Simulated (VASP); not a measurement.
# Pt (Fm-3m) in VASP: single point with PBE+D3(BJ)

Aim: the single point of Pt with PBE+D3(BJ).

All numbers are computed with VASP 6.6.1; they aren't measurements. Logs are shortened: lines on timing, memory, paths and dates and some standing lists are left out, and cuts for length are marked.

### Step 1. The cell of the first run

Symmetry: Fm-3m, No. 225, cubic system. The conventional cell has a = 3.928 Å, b = 3.928 Å, c = 3.928 Å, α = 90.00°, β = 90.00°, γ = 90.00°. Within 3.7 Å of Pt (site symmetry m-3m) lie 12 Pt at 2.78 Å.

### Step 2. Single point, PBE+D3(BJ)

INCAR

```
SYSTEM = Pt
PREC = Accurate
ENCUT = 500
EDIFF = 1E-6
ISMEAR = 0
SIGMA = 0.1
LREAL = .False.
LASPH = .True.
NELM = 120
ALGO = Normal
ISIF = 2
LWAVE = .False.
LCHARG = .True.
GGA = PE
IVDW = 12
LELF = .True.
LVHAR = .True.
NBANDS = 11
GGA_COMPAT = .False.
```

KPOINTS

```
Automatic mesh
0
Gamma
  18 18 18
  0 0 0
```

POSCAR

```
Pt
1.0
    0.0000000000      1.9641711729      1.9641711729
    1.9641711729      0.0000000000      1.9641711729
    1.9641711729      1.9641711729      0.0000000000
Pt
1
Direct
    0.0000000000      0.0000000000      0.0000000000
```

Potentials or basis: VASP PAW PBE potentials, release 64 (Pt).

The run is started by

```console
$ cat potpaw_PBE.64/Pt/POTCAR > POTCAR
$ mpirun -np 1 vasp_std > vasp.out
```

OUTCAR:

```text
SYSTEM = Pt
   PREC = Accurate
   ENCUT = 500
   EDIFF = 1E-6
   ISMEAR = 0
   LREAL = .False.
   LASPH = .True.
   NELM = 120
   ISIF = 2
   GGA = PE
   IVDW = 12
 IVDW          = 12

 ion  position               nearest neighbor table
   1  0.000  0.000  0.000-

  LATTYP: Found a face centered cubic cell.
 ALAT       =     3.9283423458

  Lattice vectors:

 A1 = (   0.0000000000,   1.9641711729,   1.9641711729)
 A2 = (   1.9641711729,   0.0000000000,   1.9641711729)
 A3 = (   1.9641711729,   1.9641711729,   0.0000000000)

Analysis of symmetry for initial positions (statically):
=====================================================================
 Subroutine PRICEL returns:
 Original cell was already a primitive cell.

 Routine SETGRP: Setting up the symmetry group for a
 face centered cubic supercell.

 Subroutine GETGRP returns: Found 48 space group operations
 (whereof 48 operations were pure point group operations)
 out of a pool of 48 trial point group operations.

The static configuration has the point symmetry O_h .

Analysis of symmetry for dynamics (positions and initial velocities):
=====================================================================
 Subroutine PRICEL returns:
 Original cell was already a primitive cell.

 Routine SETGRP: Setting up the symmetry group for a
 face centered cubic supercell.

 Subroutine GETGRP returns: Found 48 space group operations
 (whereof 48 operations were pure point group operations)
 out of a pool of 48 trial point group operations.

The dynamic configuration has the point symmetry O_h .

 Subroutine INISYM returns: Found 48 space group operations
 (whereof 48 operations are pure point group operations),
 and found     1 'primitive' translations

----------------------------------------------------------------------------------------

                                     Primitive cell

  volume of cell :      15.1554

  direct lattice vectors                    reciprocal lattice vectors
     0.000000000  1.964171173  1.964171173    -0.254560298  0.254560298  0.254560298
     1.964171173  0.000000000  1.964171173     0.254560298 -0.254560298  0.254560298
     1.964171173  1.964171173  0.000000000     0.254560298  0.254560298 -0.254560298

  length of vectors
     2.777757512  2.777757512  2.777757512     0.440911371  0.440911371  0.440911371

  position of ions in fractional coordinates (direct lattice)
     0.000000000  0.000000000  0.000000000

  ion indices of the primitive-cell ions
   primitive index   ion index
                 1           1

----------------------------------------------------------------------------------------

 KPOINTS: Automatic mesh

Automatic generation of k-mesh.
 Grid dimensions read from file:
 generate k-points for:   18   18   18

 Generating k-lattice:

  Cartesian coordinates                     Fractional coordinates (reciprocal lattice)
    -0.014142239  0.014142239  0.014142239     0.055555556  0.000000000  0.000000000
     0.014142239 -0.014142239  0.014142239     0.000000000  0.055555556  0.000000000
     0.014142239  0.014142239 -0.014142239     0.000000000  0.000000000  0.055555556

  Length of vectors
     0.024495076  0.024495076  0.024495076

  Shift w.r.t. Gamma in fractional coordinates (k-lattice)
     0.000000000  0.000000000  0.000000000

 Subroutine IBZKPT returns following result:
 ===========================================

 Found    195 irreducible k-points:

 Following reciprocal coordinates:
            Coordinates               Weight
  0.000000  0.000000  0.000000      1.000000
  0.055556  0.000000  0.000000      8.000000
  0.111111  0.000000  0.000000      8.000000
  0.166667  0.000000  0.000000      8.000000
  0.222222  0.000000  0.000000      8.000000
  0.277778  0.000000  0.000000      8.000000
[... 16 lines left out ...]
 -0.277778  0.055556  0.000000     24.000000
 -0.222222  0.055556  0.000000     24.000000
 [... further k-points ...]
   k-points           NKPTS =    195   k-points in BZ     NKDIM =    195   number of bands    NBANDS=     11
   number of dos      NEDOS =    301   number of ions     NIONS =      1
   total plane-waves  NPLWV =   8000
   dimension x,y,z NGX =    20 NGY =   20 NGZ =   20
   dimension x,y,z NGXF=    40 NGYF=   40 NGZF=   40
   ions per type =               1
   NGX,Y,Z   is equivalent  to a cutoff of  11.97, 11.97, 11.97 a.u.
   NGXF,Y,Z  is equivalent  to a cutoff of  23.94, 23.94, 23.94 a.u.
 SYSTEM =  Pt
   PREC   = accura    normal or accurate (medium, high low for compatibility)
   ISTART =      0    job   : 0-new  1-cont  2-samecut
   ICHARG =      2    charge: 1-file 2-atom 10-const
   ISPIN  =      1    spin polarized calculation?
   LNONCOLLINEAR =      F non collinear calculations
   LSORBIT =      F    spin-orbit coupling
   LASPH  =      T    aspherical Exc in radial PAW
   ENCUT  =  500.0 eV  36.75 Ry    6.06 a.u.   5.06  5.06  5.06*2*pi/ulx,y,z
   NELM   =    120;   NELMIN=  2; NELMDL= -5     # of ELM steps
   EDIFF  = 0.1E-05   stopping-criterion for ELM
   LREAL  =      F    real-space projection
   EDIFFG = 0.1E-04   stopping-criterion for IOM
   NSW    =      0    number of steps for IOM
   IBRION =     -1    ionic relax: 0-MD 1-quasi-New 2-CG
   NFREE  =      0    steps in history (QN), initial steepest desc. (CG)
   ISIF   =      2    stress and relaxation
   ISYM   =      2    0-nonsym 1-usesym 2-fastsym
   POTIM  = 0.5000    time-step for ionic-motion
   TEBEG  =    0.0;   TEEND  =   0.0 temperature during run
   PSTRESS=    0.0 pullay stress
   NELECT =      10.0000    total number of electrons
   NUPDOWN=      -1.0000    fix difference up-down
   EMIN   =  10.00;   EMAX   =-10.00  energy-range for DOS
   EFERMI =   0.00;   METHOD = LEGACY
   ISMEAR =     0;   SIGMA  =   0.10  broadening in eV -4-tet -1-fermi 0-gaus
   EFERMI_NEDOS =   21; number of points for ismear=-14 and -15
   IALGO  =     38    algorithm
   IMIX   =      4    mixing-type and parameters
     AMIX     =   0.40;   BMIX     =  1.00
     AMIX_MAG =   1.60;   BMIX_MAG =  1.00
  volume/ion in A,a.u.               =      15.16       102.27
  Fermi-wavevector in a.u.,A,eV,Ry     =   1.425232  2.693298 27.637319  2.031286
  Thomas-Fermi vector in A             =   2.545638
   LORBIT       =      0    0 simple, 1 ext, 2 COOP (PROOUT), +10 PAW based schemes
   GGA     = PE    functional components
   LHFCALC =     F    Hartree Fock is set to
   AEXX    =    0.0000 exact exchange contribution
   IVDW    =    12    specifies the selected vdW correction
   LEPSILON=     F    determine dielectric tensor
   LRPA    =     F    only Hartree local field effects (RPA)
 non-spin polarized calculation
 Gauss-broadening in eV      SIGMA  =   0.10
  energy-cutoff  :      500.00
  volume of cell :       15.16
 maximum number of plane-waves:       397
   NGX = 11   NGY = 11   NGZ = 11

 number of electron      10.0000001 magnetization

 Free energy of the ion-electron system (eV)
  ---------------------------------------------------
  ext. energy  EPLUGINS =         0.00000000
  ---------------------------------------------------
  free energy    TOTEN  =        -6.08847222 eV

  energy without entropy =       -6.07772481  energy(sigma->0) =       -6.08309851

 E-fermi :  11.1725     XC(G=0): -13.4615

 val. band max:       11.1721284850   @ k =   0.5000   0.5000   0.0000
 cond. band min:      11.1736163575   @ k =  -0.3333   0.3889   0.1111
 fundamental gap:      0.0014878725
 Fermi energy:        11.1725039902

 k-point     1 :       0.0000    0.0000    0.0000
  band No.  band energies     occupation
      1       1.0094      2.00000
      2       7.4116      2.00000
      3       7.4116      2.00000
      4       7.4116      2.00000
      5       9.5488      2.00000
      6       9.5488      2.00000
      7      25.8246      0.00000
      8      30.7628      0.00000
      9      30.7628      0.00000
     10      30.7628      0.00000
     11      36.0894      0.00000

 k-point     2 :       0.0556    0.0000    0.0000
  band No.  band energies     occupation
      1       1.1333      2.00000
      2       7.3560      2.00000
      3       7.4611      2.00000
      4       7.4611      2.00000
      5       9.5209      2.00000
      6       9.5209      2.00000
      7      26.0178      0.00000
      8      30.0947      0.00000
      9      30.9530      0.00000
     10      30.9530      0.00000
     11      36.8266      0.00000

 k-point     3 :       0.1111    0.0000    0.0000
  band No.  band energies     occupation
      1       1.4940      2.00000
      2       7.2131      2.00000
      3       7.5906      2.00000
      4       7.5906      2.00000
      5       9.4612      2.00000
      6       9.4612      2.00000
      7      26.5436      0.00000
      8      28.6933      0.00000
      9      31.5056      0.00000
     10      31.5056      0.00000
     11      37.6258      0.00000

 k-point     4 :       0.1667    0.0000    0.0000
  band No.  band energies     occupation
      1       2.0523      2.00000
      2       7.0536      2.00000
      3       7.7364      2.00000
      4       7.7364      2.00000
      5       9.4455      2.00000
      6       9.4455      2.00000
      7      27.0559      0.00000
      8      27.2442      0.00000
      9      32.3640      0.00000
     10      32.3640      0.00000
     11      36.0527      0.00000
[... 239 lines left out ...]
 k-point    22 :      -0.3333    0.0556    0.0000
  band No.  band energies     occupation
      1       3.8992      2.00000
      2       7.5081      2.00000
      3       7.6200      2.00000
      4       8.0450      2.00000
      5      10.2347      2.00000
      6      10.9729      1.99525
      7      20.8115      0.00000
      8      26.4898      0.00000
      9      30.7651      0.00000
     10      32.7306      0.00000
     11      35.9209      0.00000

 k-point    23 :      -0.2778    0.0556    0.0000
  band No.  band energies     occupation
      1       3.6041      2.00000
      2       7.2474      2.00000
      3       7.6915      2.00000
      4       7.7645      2.00000
      5       9.7444      2.00000
      6      10.4710      2.00000
      7      22.8874      0.00000
      8      27.1988      0.00000
      9      31.6823      0.00000
     10      34.3266      0.00000
     11      34.5312      0.00000

 k-point    24 :      -0.2222    0.0556    0.0000
  band No.  band energies     occupation
      1       3.0468      2.00000
      2       6.9244      2.00000
      3       7.8002      2.00000
      4       7.8672      2.00000
      5       9.3574      2.00000
      6      10.0329      2.00000
      7      24.8347      0.00000
      8      27.7072      0.00000
      9      32.1900      0.00000
     10      33.6128      0.00000
     11      34.8532      0.00000

 [... further k-points ...]

------------------------ aborting loop because EDIFF is reached ----------------------------------------

 Edisp (eV)   -0.77527

 E8    (eV) :    -0.3555

  FORCE on cell =-STRESS in cart. coord.  units (eV):
  Direction    XX          YY          ZZ          XY          YZ          ZX
  --------------------------------------------------------------------------------------
  -------------------------------------------------------------------------------------
  Total      -0.04592    -0.04592    -0.04592    -0.00000     0.00000     0.00000
  in kB      -4.85424    -4.85424    -4.85424    -0.00000     0.00000     0.00000
  external pressure =       -4.85 kB  Pullay stress =        0.00 kB

 VOLUME and BASIS-vectors are now :
 -----------------------------------------------------------------------------
  energy-cutoff  :      500.00
  volume of cell :       15.16
      direct lattice vectors                 reciprocal lattice vectors
     0.000000000  1.964171173  1.964171173    -0.254560298  0.254560298  0.254560298
     1.964171173  0.000000000  1.964171173     0.254560298 -0.254560298  0.254560298
     1.964171173  1.964171173  0.000000000     0.254560298  0.254560298 -0.254560298

 POSITION                                       TOTAL-FORCE (eV/Angst)
 -----------------------------------------------------------------------------------
      0.00000      0.00000      0.00000         0.000000      0.000000     -0.000000
 -----------------------------------------------------------------------------------
    total drift:                                0.000000      0.000000      0.000000

  FREE ENERGIE OF THE ION-ELECTRON SYSTEM (eV)
  ---------------------------------------------------
  free  energy   TOTEN  =        -6.8637419231 eV

  energy  without entropy=       -6.8529945170  energy(sigma->0) =       -6.85836822
```

It took 18 s on 1 thread of Intel Xeon 8481C, shared host; peak memory 0.16 GiB.

Results:

```
Free energy                : -6.8637 eV
Pressure                   : -0.5 GPa
Band gap on the k mesh     : zero (bands 5 and 6 overlap by 2.21 eV)
Dispersion energy per atom : -0.775 eV
```

Levels at points of the mesh, in eV from the Fermi level:
| k point | band 1 | band 2 | band 3 | band 4 | band 5 | band 6 | band 7 | band 8 | band 9 | band 10 |
| --- | --- | --- | --- | --- | --- | --- | --- | --- | --- | --- |
| (0.00, 0.00, 0.00) | -10.16 | -3.76 | -3.76 | -3.76 | -1.62 | -1.62 | 14.65 | 19.59 | 19.59 | 19.59 |
| (0.50, 0.00, 0.00) | -7.28 | -3.83 | -3.83 | -0.45 | 0.04 | 0.04 | 5.80 | 14.22 | 18.95 | 18.95 |
| (0.50, 0.50, 0.00) | -7.03 | -6.57 | 0.00 | 0.48 | 0.48 | 1.79 | 8.83 | 11.38 | 11.38 | 20.09 |

Caveat: spin-orbit coupling is left out, which moves the levels of the heavy elements.
